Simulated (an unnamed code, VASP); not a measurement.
## One calculation of La, two programs

INCAR

```
SYSTEM = La
PREC = Accurate
ENCUT = 520
EDIFF = 1E-6
ISMEAR = -1
SIGMA = 0.08
LREAL = .False.
LASPH = .True.
NELM = 100
ALGO = Normal
ISIF = 2
LWAVE = .False.
LCHARG = .False.
GGA = PE
NBANDS = 30
```

Contents of KPOINTS:

```
Automatic mesh
0
Gamma
  9 9 3
  0 0 0
```

The input POSCAR:

```
La
1.0
    3.0267752885      0.0000000000      0.0000000000
   -1.5133876442      2.6212642914      0.0000000000
    0.0000000000      0.0000000000      9.7584273259
La
4
Direct
    0.0000000000      0.0000000000      0.0000000000
    0.0000000000      0.0000000000      0.5000000000
    0.3333333333      0.6666666667      0.2500000000
    0.6666666667      0.3333333333      0.7500000000
```

Input for the unnamed code:

```yaml
crystal:
  lattice:
    - [3.0267752885, 0.0, 0.0]
    - [-1.5133876442, 2.6212642914, 0.0]
    - [0.0, 0.0, 9.7584273259]
  atoms:
    - { symbol: La, position: [0.0, 0.0, 0.0] }
    - { symbol: La, position: [0.0, 0.0, 0.5] }
    - { symbol: La, position: [0.3333333333, 0.6666666667, 0.25] }
    - { symbol: La, position: [0.6666666667, 0.3333333333, 0.75] }
kpoints:
  mp_grid: { grid: [9, 9, 3] }
scf:
  occupations: { method: fermi_dirac, width: 0.08 }
hamiltonian:
  xc: pbe
  pseudopotentials: { kind: paw }
output:
  forces: true
  stress: true
  eigenvalues: true
  populations: true
  write_density: true
  write_potential: true
  elf: true
  volumetric_format: npy
```

Change from the starting cell: volume scaled by 0.52, PAW files.

Alike in both runs: task single point; functional PBE; k mesh 9 × 9 × 3; occupations fermi-dirac, width 0.08 eV; no spin polarisation.

```csv
,VASP,unnamed code
version,VASP 6.6.1,unnamed code
potentials or method,"VASP PAW PBE potentials, release 64 (La)","PAW with the unnamed code's default frozen-core files, scalar-relativistic"
plane-wave cutoff (eV),520,420
valence electrons in the cell,44,44
```

VASP gave:

* pressure (GPa): 47.3

Problem. Estimate the unnamed code's values.

Solution. Pressure (GPa): 47.2.

Both programs put the cell under a high pressure, so it lies far from rest at this level.

Spin-orbit coupling is off throughout.

Run times:

|  | unnamed code | VASP |
| --- | --- | --- |
| wall time | 5.7 s | not given |
| run on | 1 thread | 1 core |
| processor | Arm Neoverse V1 | Intel Xeon 6975P-C (Granite Rapids) |
| launch command | `dft run input.yaml --threads 1 --pin off --max-ram 3072MiB --backend cpu --events-out ev --progress --plain --runs-dir out` | `mpirun -np 1 vasp_std > vasp.out` |

Each run was timed once on a shared host, so it is rough. A run may also have computed things that aren't shown. The unnamed code was a development build. These times show the scale of the cost.
